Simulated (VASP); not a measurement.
# GaSbH2 in VASP: a series of runs

The runs below take GaSbH2 through single point, with PBE+D3(BJ).

Program: VASP 6.6.1. These are calculated values, not measurements. Logs are shortened: lines on timing, memory, paths and dates and some standing lists are left out, and cuts for length are marked.

## (1) The cell of the first run

The cell holds a slab with vacuum, 4 atoms: a = 4.349 Å, b = 4.349 Å, c = 18.705 Å, α = 90.00°, β = 90.00°, γ = 120.00°.

## (2) Single point, PBE+D3(BJ)

Contents of INCAR:

```
SYSTEM = GaSbH2
PREC     = Accurate       ! precision mode
ENCUT    = 400            ! plane-wave cutoff, eV
EDIFF    = 1E-6           ! SCF threshold, eV
ISMEAR   = 0              ! smearing method
SIGMA    = 0.05           ! smearing width, eV
LREAL    = .FALSE.        ! projectors in reciprocal space
LASPH    = .TRUE.         ! aspherical terms in the spheres
NELM     = 120            ! most SCF steps
ALGO     = Normal         ! electronic algorithm
ISIF     = 2              ! what is computed and relaxed
LWAVE    = .FALSE.        ! write WAVECAR
LCHARG   = .FALSE.        ! write CHGCAR
LDIPOL   = .TRUE.       
IDIPOL   = 3            
DIPOL    = 0.5 0.5 0.297
GGA      = PE             ! functional
IVDW     = 12             ! dispersion correction
NBANDS   = 18             ! bands
GGA_COMPAT= .FALSE.      
NELMDL   = -8
```

Contents of KPOINTS:

```
regular mesh
0
G
  6 6 1
  0 0 0
```

Contents of POSCAR:

```
GaSbH2
1.0
    4.3491655207      0.0000000000      0.0000000000
   -2.1745827604      3.7664878262      0.0000000000
    0.0000000000      0.0000000000     18.7051453226
Ga Sb H
1 1 2
Direct
    0.3333333333      0.6666666667      0.2515428371
    0.6666666667      0.3333333333      0.2138449037
    0.0995622493      0.5497815216      0.3611383502
   -0.0995622493      0.4502184784      0.3611383502
```

Potentials or basis: VASP PAW PBE potentials, release 64 (Ga_d, Sb, H).

Run with:

```
> cat potpaw_PBE.64/Ga_d/POTCAR potpaw_PBE.64/Sb/POTCAR potpaw_PBE.64/H/POTCAR > POTCAR
> mpirun -np 1 vasp_std > vasp.out
```

OUTCAR:

```text
SYSTEM = GaSbH2
   PREC = Accurate
   ENCUT = 400
   EDIFF = 1E-6
   ISMEAR = 0
   LREAL = .FALSE.
   LASPH = .TRUE.
   NELM = 120
   ISIF = 2
   GGA = PE
   IVDW = 12
   NELMDL = -8
 IVDW          = 12

 ion  position               nearest neighbor table
   1  0.333  0.667  0.252-   2 2.61   2 2.61   2 2.61
   2  0.667  0.333  0.214-   1 2.61   1 2.61   1 2.61
   3  0.100  0.550  0.361-   4 0.75
   4  0.900  0.450  0.361-   3 0.75

  LATTYP: Found a hexagonal cell.
 ALAT       =     4.3491655207
 C/A-ratio  =     4.3008584598

  Lattice vectors:

 A1 = (   4.3491655207,   0.0000000000,   0.0000000000)
 A2 = (  -2.1745827604,   3.7664878262,   0.0000000000)
 A3 = (   0.0000000000,   0.0000000000,  18.7051453226)

Analysis of symmetry for initial positions (statically):
=====================================================================
 Subroutine PRICEL returns:
 Original cell was already a primitive cell.

 Routine SETGRP: Setting up the symmetry group for a
 hexagonal supercell.

 Subroutine GETGRP returns: Found  2 space group operations
 (whereof  2 operations were pure point group operations)
 out of a pool of 24 trial point group operations.

The static configuration has the point symmetry C_1h.

Analysis of symmetry for dynamics (positions and initial velocities):
=====================================================================
 Subroutine PRICEL returns:
 Original cell was already a primitive cell.

 Routine SETGRP: Setting up the symmetry group for a
 hexagonal supercell.

 Subroutine GETGRP returns: Found  2 space group operations
 (whereof  2 operations were pure point group operations)
 out of a pool of 24 trial point group operations.

The dynamic configuration has the point symmetry C_1h.

 Subroutine INISYM returns: Found  2 space group operations
 (whereof  2 operations are pure point group operations),
 and found     1 'primitive' translations

----------------------------------------------------------------------------------------

                                     Primitive cell

  volume of cell :     306.4105

  direct lattice vectors                    reciprocal lattice vectors
     4.349165521  0.000000000  0.000000000     0.229929166  0.132749666  0.000000000
    -2.174582760  3.766487826  0.000000000     0.000000000  0.265499332  0.000000000
     0.000000000  0.000000000 18.705145323     0.000000000  0.000000000  0.053461226

  length of vectors
     4.349165521  4.349165521 18.705145323     0.265499332  0.265499332  0.053461226

  position of ions in fractional coordinates (direct lattice)
     0.333333333  0.666666667  0.251542837
     0.666666667  0.333333333  0.213844904
     0.099562249  0.549781522  0.361138350
     0.900437751  0.450218478  0.361138350

  ion indices of the primitive-cell ions
   primitive index   ion index
                 1           1
                 2           2
                 3           3
                 4           4

----------------------------------------------------------------------------------------

 KPOINTS: regular mesh

Automatic generation of k-mesh.
 Grid dimensions read from file:
 generate k-points for:    6    6    1

 Generating k-lattice:

  Cartesian coordinates                     Fractional coordinates (reciprocal lattice)
     0.038321528  0.022124944  0.000000000     0.166666667  0.000000000  0.000000000
     0.000000000  0.044249889  0.000000000     0.000000000  0.166666667  0.000000000
     0.000000000  0.000000000  0.053461226     0.000000000  0.000000000  1.000000000

  Length of vectors
     0.044249889  0.044249889  0.053461226

  Shift w.r.t. Gamma in fractional coordinates (k-lattice)
     0.000000000  0.000000000  0.000000000

 Subroutine IBZKPT returns following result:
 ===========================================

 Found     13 irreducible k-points:

 Following reciprocal coordinates:
            Coordinates               Weight
  0.000000  0.000000  0.000000      1.000000
  0.166667  0.000000  0.000000      2.000000
  0.000000  0.166667  0.000000      4.000000
  0.333333  0.000000  0.000000      2.000000
  0.000000  0.333333  0.000000      4.000000
  0.500000 -0.000000  0.000000      1.000000
  0.000000  0.500000  0.000000      2.000000
  0.166667  0.166667  0.000000      4.000000
 -0.166667  0.333333  0.000000      2.000000
  0.333333  0.166667  0.000000      4.000000
 -0.166667  0.500000  0.000000      4.000000
  0.500000  0.333333  0.000000      4.000000
  0.333333  0.333333  0.000000      2.000000
   k-points           NKPTS =     13   k-points in BZ     NKDIM =     13   number of bands    NBANDS=     18
   number of dos      NEDOS =    301   number of ions     NIONS =      4
   total plane-waves  NPLWV =  98784
   dimension x,y,z NGX =    28 NGY =   28 NGZ =  126
   dimension x,y,z NGXF=    56 NGYF=   56 NGZF=  252
   ions per type =               1   1   2
   NGX,Y,Z   is equivalent  to a cutoff of  10.70, 10.70, 11.20 a.u.
   NGXF,Y,Z  is equivalent  to a cutoff of  21.41, 21.41, 22.40 a.u.
 SYSTEM =  GaSbH2
   PREC   = accura    normal or accurate (medium, high low for compatibility)
   ISTART =      0    job   : 0-new  1-cont  2-samecut
   ICHARG =      2    charge: 1-file 2-atom 10-const
   ISPIN  =      1    spin polarized calculation?
   LNONCOLLINEAR =      F non collinear calculations
   LSORBIT =      F    spin-orbit coupling
   LASPH  =      T    aspherical Exc in radial PAW
   ENCUT  =  400.0 eV  29.40 Ry    5.42 a.u.   7.09  7.09 30.50*2*pi/ulx,y,z
   NELM   =    120;   NELMIN=  2; NELMDL= -8     # of ELM steps
   EDIFF  = 0.1E-05   stopping-criterion for ELM
   LREAL  =      F    real-space projection
   EDIFFG = 0.1E-04   stopping-criterion for IOM
   NSW    =      0    number of steps for IOM
   IBRION =     -1    ionic relax: 0-MD 1-quasi-New 2-CG
   NFREE  =      0    steps in history (QN), initial steepest desc. (CG)
   ISIF   =      2    stress and relaxation
   ISYM   =      2    0-nonsym 1-usesym 2-fastsym
   POTIM  = 0.5000    time-step for ionic-motion
   TEBEG  =    0.0;   TEEND  =   0.0 temperature during run
   PSTRESS=    0.0 pullay stress
   NELECT =      20.0000    total number of electrons
   NUPDOWN=      -1.0000    fix difference up-down
   EMIN   =  10.00;   EMAX   =-10.00  energy-range for DOS
   EFERMI =   0.00;   METHOD = LEGACY
   ISMEAR =     0;   SIGMA  =   0.05  broadening in eV -4-tet -1-fermi 0-gaus
   EFERMI_NEDOS =   21; number of points for ismear=-14 and -15
   IALGO  =     38    algorithm
   IMIX   =      4    mixing-type and parameters
     AMIX     =   0.40;   BMIX     =  1.00
     AMIX_MAG =   1.60;   BMIX_MAG =  1.00
  volume/ion in A,a.u.               =      76.60       516.94
  Fermi-wavevector in a.u.,A,eV,Ry     =   0.659149  1.245611  5.911425  0.434477
  Thomas-Fermi vector in A             =   1.731194
   LORBIT       =      0    0 simple, 1 ext, 2 COOP (PROOUT), +10 PAW based schemes
   GGA     = PE    functional components
   LHFCALC =     F    Hartree Fock is set to
   AEXX    =    0.0000 exact exchange contribution
   IVDW    =    12    specifies the selected vdW correction
   LEPSILON=     F    determine dielectric tensor
   LRPA    =     F    only Hartree local field effects (RPA)
 non-spin polarized calculation
 Gauss-broadening in eV      SIGMA  =   0.05
  energy-cutoff  :      400.00
  volume of cell :      306.41
 maximum number of plane-waves:      5595
   NGX = 15   NGY = 15   NGZ = 61

 dipolmoment           0.000000      0.000000      0.000014 electrons x Angstroem

 number of electron      19.9999994 magnetization

 dipolmoment           0.000000      0.000000     -0.102209 electrons x Angstroem

 Free energy of the ion-electron system (eV)
  ---------------------------------------------------
  ext. energy  EPLUGINS =         0.00000000
  ---------------------------------------------------
  free energy    TOTEN  =       -12.91491285 eV

  energy without entropy =      -12.91491285  energy(sigma->0) =      -12.91491285

 E-fermi :  -2.6342     XC(G=0):  -2.6934

 val. band max:       -2.8824312760   @ k =   0.0000   0.0000   0.0000
 cond. band min:      -2.0988759313   @ k =   0.0000   0.0000   0.0000
 fundamental gap:      0.7835553447
 Fermi energy:        -2.6342241768

 k-point     1 :       0.0000    0.0000    0.0000
  band No.  band energies     occupation
      1     -17.5281      2.00000
      2     -17.4709      2.00000
      3     -17.4609      2.00000
      4     -17.3952      2.00000
      5     -17.3791      2.00000
      6     -12.9606      2.00000
[... 10 lines left out ...]
     17       2.3041      0.00000
     18       3.3630      0.00000

 k-point     2 :       0.1667    0.0000    0.0000
  band No.  band energies     occupation
      1     -17.5233      2.00000
      2     -17.4705      2.00000
      3     -17.4642      2.00000
      4     -17.3990      2.00000
      5     -17.3754      2.00000
      6     -12.7117      2.00000
[... 10 lines left out ...]
     17       2.6488      0.00000
     18       3.5267      0.00000

 k-point     3 :       0.0000    0.1667    0.0000
  band No.  band energies     occupation
      1     -17.5241      2.00000
      2     -17.4741      2.00000
      3     -17.4617      2.00000
      4     -17.3933      2.00000
      5     -17.3792      2.00000
      6     -12.7199      2.00000
[... 10 lines left out ...]
     17       2.5278      0.00000
     18       3.5417      0.00000

 k-point     4 :       0.3333    0.0000    0.0000
  band No.  band energies     occupation
      1     -17.5133      2.00000
      2     -17.4715      2.00000
      3     -17.4699      2.00000
      4     -17.4065      2.00000
      5     -17.3676      2.00000
      6     -12.0220      2.00000
[... 144 lines left out ...]
      4     -17.3955      2.00000
      5     -17.3717      2.00000
      6     -11.5913      2.00000
[... 10 lines left out ...]
     17       3.9150      0.00000
     18       4.1805      0.00000

 k-point    12 :       0.5000    0.3333    0.0000
  band No.  band energies     occupation
      1     -17.5099      2.00000
      2     -17.4833      2.00000
      3     -17.4649      2.00000
      4     -17.3991      2.00000
      5     -17.3696      2.00000
      6     -11.5581      2.00000
[... 10 lines left out ...]
     17       3.8858      0.00000
     18       4.4968      0.00000

 k-point    13 :       0.3333    0.3333    0.0000
  band No.  band energies     occupation
      1     -17.5053      2.00000
      2     -17.4858      2.00000
      3     -17.4657      2.00000
      4     -17.4012      2.00000
      5     -17.3680      2.00000
      6     -11.1790      2.00000
[... 10 lines left out ...]
     17       4.3380      0.00000
     18       4.6169      0.00000

------------------------ aborting loop because EDIFF is reached ----------------------------------------

 vacuum level on the upper side and lower side of the slab       (xc-potential included)        -0.674         0.403

 Edisp (eV)   -0.36806

 E8    (eV) :    -0.1681

  FORCE on cell =-STRESS in cart. coord.  units (eV):
  Direction    XX          YY          ZZ          XY          YZ          ZX
  --------------------------------------------------------------------------------------
  -------------------------------------------------------------------------------------
  Total       0.20254    -0.15366     2.19559     0.30848     0.26923     0.46633
  in kB       1.05905    -0.80347    11.48045     1.61299     1.40779     2.43837
  external pressure =        3.91 kB  Pullay stress =        0.00 kB

 VOLUME and BASIS-vectors are now :
 -----------------------------------------------------------------------------
  energy-cutoff  :      400.00
  volume of cell :      306.41
      direct lattice vectors                 reciprocal lattice vectors
     4.349165521  0.000000000  0.000000000     0.229929166  0.132749666  0.000000000
    -2.174582760  3.766487826  0.000000000     0.000000000  0.265499332  0.000000000
     0.000000000  0.000000000 18.705145323     0.000000000  0.000000000  0.053461226

 POSITION                                       TOTAL-FORCE (eV/Angst)
 -----------------------------------------------------------------------------------
     -0.00000      2.51099      4.70515         0.219246      0.126582     -0.396774
      2.17458      1.25550      4.00000        -0.332492     -0.191965     -0.565034
     -0.76253      2.07075      6.75515         0.205828      0.118835      0.649371
      2.93712      1.69574      6.75515        -0.092581     -0.053452      0.312438
 -----------------------------------------------------------------------------------
    total drift:                               -0.000114     -0.000079      0.000488

  FREE ENERGIE OF THE ION-ELECTRON SYSTEM (eV)
  ---------------------------------------------------
  free  energy   TOTEN  =       -13.2829773924 eV

  energy  without entropy=      -13.2829773924  energy(sigma->0) =      -13.28297739

 vacuum level on the upper side and lower side of the slab         1.226         2.330
```

Run time: 77 s. Hardware: 1 thread of Intel Xeon 8481C, shared host; peak memory 0.32 GiB.

What came out:

* Free energy: -13.2830 eV
* Largest force: 0.691 eV/Å
* Band gap on the k mesh: 0.78 eV
* Dispersion energy per atom: -0.092 eV

Forces on the atoms (eV/Å):
```
Ga   0.219  0.127 -0.397
Sb  -0.332 -0.192 -0.565
H    0.206  0.119  0.649
H   -0.093 -0.053  0.312
```

Caveat: spin-orbit coupling is left out, which moves the levels of the heavy elements.

(Continued in part 2 of 2.)

The gap in the log of VASP goes by the Fermi energy; the results here count the filled bands.